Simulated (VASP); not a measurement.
Crystal: Al3B2As.

```
CELL_PARAMETERS angstrom
2.63502 -4.29059 0.00000
2.63502 4.29059 0.00000
0.00000 0.00000 3.95543
ATOMIC_POSITIONS crystal
Al 0.15586 0.84414 0.00000
Al 0.84414 0.15586 0.00000
Al 0.00000 0.00000 0.50000
B 0.00000 0.50000 0.50000
B 0.50000 0.00000 0.50000
As 0.50000 0.50000 0.00000
```

The cell was generated, and may not be a known phase.

```yaml
Program: VASP 6.6.1
Task: relaxation of cell and atoms
Functional: PBE
Potentials_or_basis: VASP PAW PBE potentials, release 64 (Al, B, As)
Cutoff: 600 eV
k_mesh: 4 × 4 × 4
Occupations: gaussian, width 0.1 eV
Spin: no spin polarisation
```

At the start: pressure -2.1 GPa; volume 14.91 Å³/atom.

**Question.** How do energy, volume and symmetry change on relaxing?

**Answer.** Over 31 steps the energy falls by 631.5 meV/atom and the volume is 14.27 Å³/atom (-4.2 %); space group Cmmm (No. 65, to 0.1 Å) before and after.

Step by step:
| step | energy change (eV) | largest force (eV/Å) | pressure (GPa) | volume (Å³) |
| --- | --- | --- | --- | --- |
| 1 | 0.0000 | 2.8998 | -2.12 | 89.44 |
| 2 | -0.8922 | 1.3410 | -3.84 | 86.78 |
| 3 | -1.2633 | 0.4230 | -1.07 | 83.22 |
| 4 | -1.2737 | 0.0958 | -2.11 | 83.87 |
| 5 | -1.3842 | 0.1603 | 0.87 | 80.91 |
| 6 | -1.3913 | 0.2466 | 5.58 | 77.62 |
| 7 | -1.4119 | 0.1983 | 3.18 | 79.16 |
| 8 | -1.4893 | 0.0198 | 2.10 | 80.05 |
| 9 | -1.8433 | 0.0897 | 0.21 | 81.97 |
| 10 | -2.4208 | 1.0993 | 0.73 | 84.19 |
| 11 | -2.5278 | 2.5449 | 15.01 | 82.90 |
| 12 | -2.9461 | 2.3682 | 4.33 | 84.47 |
| 13 | -2.9473 | 2.2971 | 8.87 | 83.93 |
| 14 | -2.9896 | 2.1476 | 8.15 | 84.82 |
| 15 | -3.0274 | 1.9314 | 6.91 | 86.63 |
| 16 | -3.0830 | 1.8464 | 5.96 | 87.04 |
| 17 | -3.2217 | 1.6166 | 3.31 | 88.24 |
| 18 | -3.3861 | 1.2043 | -1.35 | 90.64 |
| 19 | -3.3029 | 0.4106 | -8.32 | 95.38 |
| 20 | -3.4163 | 0.8999 | -4.16 | 92.31 |
| 21 | -3.4978 | 0.8606 | -4.22 | 91.67 |
| 22 | -3.6625 | 0.4457 | -3.54 | 89.69 |
| 23 | -3.7567 | 0.4432 | -0.75 | 85.54 |
| 24 | -3.7539 | 0.0869 | -2.00 | 86.95 |
| 25 | -3.7637 | 0.2360 | -1.42 | 86.31 |
| 26 | -3.7641 | 0.2683 | -1.30 | 86.17 |
| 27 | -3.7794 | 0.1745 | -0.27 | 85.34 |
| 28 | -3.7842 | 0.0692 | 0.78 | 84.59 |
| 29 | -3.7874 | 0.0221 | 0.47 | 85.01 |
| 30 | -3.7885 | 0.0265 | 0.16 | 85.43 |
| 31 | -3.7891 | 0.0174 | -0.06 | 85.65 |

Final structure:
```
Al B As
1.0
     1.80502   -6.40344    0.00000
     1.80502    6.40344    0.00000
     0.00000    0.00000    3.70495
Al B As
3 2 1
Direct
  0.16866 0.83134 0.00000
  0.83134 0.16866 0.00000
  0.00000 0.00000 0.50000
  0.00000 0.50000 0.50000
  0.50000 0.00000 0.50000
  0.50000 0.50000 0.00000
```

Caveat: the k points lie up to 0.45 Å⁻¹ apart in the final cell, too coarse for converged energies and pressures of a metal; a cell axis changed by over 15 % at a fixed basis, so the end point is rough.

The PBE cell relaxation behind this (6 atoms in its input) needed 5.9 min of wall time on one MPI rank of Intel Xeon 6975P-C (Granite Rapids). Command: `mpirun -np 1 vasp_std > vasp.out`. The host was shared, so the time is rough.
